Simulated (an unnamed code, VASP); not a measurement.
**MnO: VASP beside the unnamed code**

```
CELL_PARAMETERS angstrom
-0.04444 2.19978 2.19978
2.19978 -0.04444 2.19978
2.19978 2.19978 -0.04444
ATOMIC_POSITIONS crystal
Mn 0.00000 0.00000 0.00000
O 0.50000 0.50000 0.50000
```

Change from the starting cell: equal xy, yz and zx shear strains of -2 %.

Alike in both runs: task single point; functional LDA; k mesh 16 × 16 × 16; occupations fermi-dirac, width 0.05 eV; collinear spin.

|  | VASP | unnamed code |
| --- | --- | --- |
| version | VASP 6.6.1 | unnamed code |
| potentials or method | VASP PAW LDA potentials, release 64 (Mn_pv, O), cutoff 520 eV | all-electron LAPW, scalar-relativistic |

|  | VASP | unnamed code | unnamed code less VASP |
| --- | --- | --- | --- |
| pressure (GPa) | -17.2 | -16.2 | +0.93 |
| traceless stress, the component that is largest in VASP (GPa) | 1.30 | 1.32 | +0.019 |
| net moment per atom (μB) | 2.27 | 2.30 | +0.031 |
| size of the moment on the site where the two differ most (μB) | 4.12 | 4.17 | +0.045 |

LDA's correlation is that of Perdew and Zunger in VASP and of Perdew and Wang (1992) in the unnamed code. Site moments also hang on the region over which each program counts them. The unnamed code ran all-electron here, and VASP with PAW potentials.

How long it took:

- unnamed code: 203 s of wall time on 1 thread of an Arm Neoverse V1, started by `dft run input.yaml --threads 1 --pin off --max-ram 3072MiB --backend cpu --events-out ev --progress --plain --runs-dir out`.

Each run was timed once on a host shared with other jobs, which can slow it. A run may also have computed things that aren't shown. The unnamed code was a development build. These times show the scale of the cost.
